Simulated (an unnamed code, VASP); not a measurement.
## Two plane-wave programs on KI

```
K I
1.0
     2.39983   -4.15620    0.00000
     2.39983    4.15620    0.00000
     0.00000    0.00000    8.41545
K I
2 2
Cartesian
  2.3998 0.0000 4.2077
  2.3998 0.0000 0.0000
  2.3998 -2.7713 2.1039
  2.3998 2.7713 6.3116
```

Alike in both runs: task single point; functional r2SCAN; k mesh 6 × 6 × 4; no spin polarisation.

|  | VASP | unnamed code |
| --- | --- | --- |
| version | VASP 6.6.1 | unnamed code |
| potentials or method | VASP PAW PBE potentials, release 64 (K_sv, I) | plane waves, PAW |
| plane-wave cutoff (eV) | 520 | 500 |
| occupations | gaussian, width 0.01 eV | fixed |
| valence electrons in the cell | 32 | 52 |

|  | VASP | unnamed code | unnamed code less VASP |
| --- | --- | --- | --- |
| gap on the k mesh at the Fermi level (eV) | 4.65 | 4.65 | +0.003 |
| pressure (GPa) | 0.9 | 0.9 | 0.00 |

VASP's potentials were made for PBE, not for r2SCAN. VASP's potentials hold 32 valence electrons a cell and the unnamed code's 52, so a difference there can come from the potentials and not from the codes.

Spin-orbit coupling is off throughout.

Cost of the runs:

|  | VASP | unnamed code |
| --- | --- | --- |
| wall time | not given | 5.5 s |
| run on | 1 core | 2 threads |
| processor | AMD EPYC 7R13 (Zen 3) | Intel Xeon 6975P-C (Granite Rapids) |
| launch command | `mpirun -np 1 vasp_std > vasp.out` | `dft run input.yaml --threads 2 --pin off --max-ram 2764MiB --backend cpu --events-out ev --progress --plain --runs-dir out` |

Each time is that of a single run on a shared host, so it is rough. A time includes anything else that the run computed. The unnamed code was a development build. These times show the scale of the cost.
